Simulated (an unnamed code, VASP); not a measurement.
**Be2Cd2S: VASP beside the unnamed code**

```xyz
5
Lattice="3.1580 0.0000 0.0000 0.0000 4.9552 0.0000 0.0000 0.0000 6.9925" Properties=species:S:1:pos:R:3 pbc="T T T"
Be    0.0000    1.0444    0.0000
Be    0.0000    3.9107    0.0000
Cd    1.5790    0.0000    2.1030
Cd    1.5790    0.0000    4.8894
S     1.5790    2.4776    0.0000
```

Alike in both runs: functional PBE; k mesh 12 × 8 × 6; occupations gaussian, width 0.1 eV; no spin polarisation.

The unnamed code relaxed the structure, and its values are those at the end. VASP's run is a single point on that final structure, the one shown.

|  | VASP | unnamed code |
| --- | --- | --- |
| version | VASP 6.6.1 | unnamed code |
| potentials or method | VASP PAW PBE potentials, release 64 (Be, Cd, S) | scalar-relativistic, plane waves, PAW |
| plane-wave cutoff (eV) | 520 | 420 |
| valence electrons in the cell | 34 | 50 |

```csv
,VASP,unnamed code,unnamed code less VASP
gap on the k mesh at the Fermi level (eV),none,none,-
pressure (GPa),0.1,0.0,-0.11
rms of the force components (eV/Å),0.004,0.001,-0.0024
```

A gap of «none» marks a metal or a gap that the smearing closes. The functional is the same, so the differences come from potentials, cutoffs and numerics. VASP's potentials hold 34 valence electrons a cell and the unnamed code's 50, so a difference there can come from the potentials and not from the codes.

Cost of the runs:

- unnamed code: 62 s of wall time on 1 thread of an Intel Xeon 6975P-C (Granite Rapids), started by `dft run input.yaml --threads 1 --pin off --max-ram 2560MiB --backend cpu --events-out ev --progress --plain --runs-dir out`.

Each run was timed once on a host shared with other jobs, which can slow it. The unnamed code's time covers its whole relaxation, of 5 steps. The unnamed code was a development build.
